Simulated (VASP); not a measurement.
Set up this calculation in VASP 6.6.1, as the native input.

| Property | Result |
| --- | --- |
| Task | single point |
| Functional | PBE |
| Dispersion | D3(BJ) |
| Potentials or basis | VASP PAW PBE potentials, release 64 (Hf_pv, O) |
| Cutoff | 520 eV |
| k mesh | 9 × 9 × 1 |
| Occupations | gaussian, width 0.1 eV |
| Spin | no spin polarisation |
| Dipole correction | yes |
| Further INCAR settings | ALGO = Normal; EDIFF = 1e-06; NBANDS = 18; NELMDL = -8 |

The structure of HfO2 lies in POSCAR:

```
HfO2
1.0
    3.2429183100      0.0000000000      0.0000000000
   -1.6214591550      2.8084496388      0.0000000000
    0.0000000000      0.0000000000     32.0000000000
Hf O
1 2
Direct
    0.0000000000      0.0000000000      0.5000000000
    0.3333333333      0.6666666667      0.5304231447
    0.6666666667      0.3333333333      0.4695768553
```

These files were run (other wordings do the same):

INCAR

```
PREC = Accurate
ENCUT = 520
EDIFF = 1E-6
ISMEAR = 0
SIGMA = 0.1
LREAL = F
LASPH = T
NELM = 120
ALGO = Normal
ISIF = 2
LWAVE = F
LCHARG = F
LDIPOL = T
IDIPOL = 3
DIPOL = 0.5 0.5 0.500
GGA = PE
IVDW = 12
NBANDS = 18
GGA_COMPAT = F
NELMDL = -8
```

KPOINTS

```
Automatic mesh
0
Gamma
  9 9 1
```

Potentials or basis: VASP PAW PBE potentials, release 64 (Hf_pv, O).

Launch:

```bash
$ cat potpaw_PBE.64/Hf_pv/POTCAR potpaw_PBE.64/O/POTCAR > POTCAR
$ mpirun -np 1 vasp_std > vasp.out
```

It gave:

The largest force is 0.208 eV/Å. The band gap on the k mesh is 4.88 eV (least direct gap 5.08 eV) and the dispersion energy per atom is -0.107 eV.

Caveat: spin-orbit coupling is left out, which moves the levels of the heavy elements.

It took 2.4 min on 1 thread of Intel Xeon 8259CL, with other jobs on the host, peak memory 0.41 GiB.
